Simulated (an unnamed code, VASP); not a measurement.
## VN: VASP beside the unnamed code

File INCAR:

```
ALGO = Normal
EDIFF = 1E-6
ENCUT = 600
GGA = PE
GGA_COMPAT = F
ISIF = 2
ISMEAR = 0
ISPIN = 2
LASPH = T
LCHARG = F
LDAU = T
LDAUJ = 0.33 0
LDAUL = 2 -1
LDAUPRINT = 1
LDAUTYPE = 1
LDAUU = 4.2 0
LMAXMIX = 4
LORBIT = 11
LREAL = F
LWAVE = F
MAGMOM = 0.3 0
NBANDS = 20
NELM = 200
PREC = Accurate
SIGMA = 0.1
```

File KPOINTS:

```
k-points
0
Gamma
  6 6 6
```

POSCAR

```
VN
1.0
    0.0000000000      2.0624650000      2.0624650000
    2.0624650000      0.0000000000      2.0624650000
    2.0624650000      2.0624650000      0.0000000000
V N
1 1
Direct
    0.6390000000      0.5690000000      0.8660000000
    1.1390000000      1.0690000000      1.3660000000
```

Input for the unnamed code:

```yaml
crystal:
  lattice:
    - [0.0, 2.062465, 2.062465]
    - [2.062465, 0.0, 2.062465]
    - [2.062465, 2.062465, 0.0]
  atoms:
    - { symbol: V, position: [0.639, 0.569, 0.866], spin: 0.3 }
    - { symbol: "N", position: [1.139, 1.069, 1.366] }
basis: {}
kpoints:
  mp_grid: { grid: [6, 6, 6] }
hamiltonian:
  xc: pbe
  hubbard: { sites: [{ species: V, l: d, u: 4.2, j: 0.33 }] }
scf:
  occupations: { method: gaussian, width: 0.1 }
  lower_state_search: "off"
output:
  forces: true
  stress: true
  eigenvalues: true
  populations: true
magnetization:
  spin_polarized: true
```

Alike in both runs: task single point; functional PBE; k mesh 6 × 6 × 6; occupations gaussian, width 0.1 eV; collinear spin; Hubbard terms V d U = 4.2 eV, J = 0.33 eV.

```csv
,VASP,unnamed code
version,VASP 6.6.1,unnamed code
potentials or method,"VASP PAW PBE potentials, release 64 (V_sv, N)","scalar-relativistic, plane waves, PAW"
plane-wave cutoff (eV),600,420
valence electrons in the cell,18,18
```

The unnamed code gave:

| Property | Result |
| --- | --- |
| gap on the k mesh at the Fermi level (eV) | none |
| net moment per atom (μB) | 0.99 |
| size of the moment on the site where the two differ most (μB) | 1.64 |

Q: What did VASP give for the same quantities?

A: gap on the k mesh at the Fermi level (eV): none; net moment per atom (μB): 0.96; size of the moment on the site where the two differ most (μB): 1.87.

Site moments also hang on the region over which each program counts them. The programs project onto different local orbitals, so the same U acts differently, and such runs can settle in different states. A gap of «none» marks a metal or a gap that the smearing closes. The unnamed code's warnings: filled band counts differ across k points.

The k mesh is coarse, so the values compare programs but aren't converged.

Cost of the runs:

|  | VASP | unnamed code |
| --- | --- | --- |
| wall time | not given | 6.3 s |
| run on | 1 core | 1 thread |
| processor | Intel Xeon 8259CL | not recorded |
| launch command | `mpirun -np 1 vasp_std > vasp.out` | `dft run input.yaml --threads 1 --pin off --max-ram 1331MiB --backend cpu --events-out ev --progress --plain --runs-dir out` |

Each run was timed once on a shared host, so it is rough. A time includes anything else that the run computed. The unnamed code was a development build. These times show the scale of the cost.
